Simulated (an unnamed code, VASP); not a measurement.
## WC: VASP beside the unnamed code

```
CELL_PARAMETERS angstrom
0.00000 2.19268 2.19268
2.19268 0.00000 2.19268
2.19268 2.19268 0.00000
ATOMIC_POSITIONS crystal
W 0.06450 0.00000 0.00000
C 0.50000 0.50000 0.50000
```

Change from the starting cell: all W atoms moved -0.200 Å, as atom 1 towards its neighbour atom 1 (W) at 3.101 Å.

Alike in both runs: task single point; functional r2SCAN; k mesh 18 × 18 × 18; occupations gaussian, width 0.15 eV; no spin polarisation.

|  | VASP | unnamed code |
| --- | --- | --- |
| version | VASP 6.6.1 | unnamed code |
| potentials or method | VASP PAW PBE potentials, release 64 (W_sv, C) | scalar-relativistic, plane waves, PAW |
| plane-wave cutoff (eV) | 520 | 500 |
| valence electrons in the cell | 18 | 18 |

|  | VASP | unnamed code | unnamed code less VASP |
| --- | --- | --- | --- |
| gap on the k mesh at the Fermi level (eV) | none | none | - |
| pressure (GPa) | 2.8 | 1.1 | -1.76 |
| traceless stress, the component that is largest in VASP (GPa) | -6.70 | -6.50 | +0.194 |
| rms of the force components (eV/Å) | 0.829 | 0.818 | -0.0105 |

VASP's potentials were made for PBE, not for r2SCAN. Atom by atom the forces differ by 0.011 eV/Å (rms over components). A gap of «none» marks a metal or a gap that the smearing closes. With one functional, cell and mesh, what is left measures potentials, basis and numerics.

Spin-orbit coupling is off throughout.

Cost of the runs:

- unnamed code: 51 s of wall time on 1 thread of an Intel Xeon at 2.7 GHz, started by `dft run input.yaml --threads 1 --pin off --max-ram 2560MiB --backend cpu --events-out ev --progress --plain --runs-dir out`.

Each time is that of a single run on a shared host, so it is rough. A time includes anything else that the run computed. The unnamed code was a development build.
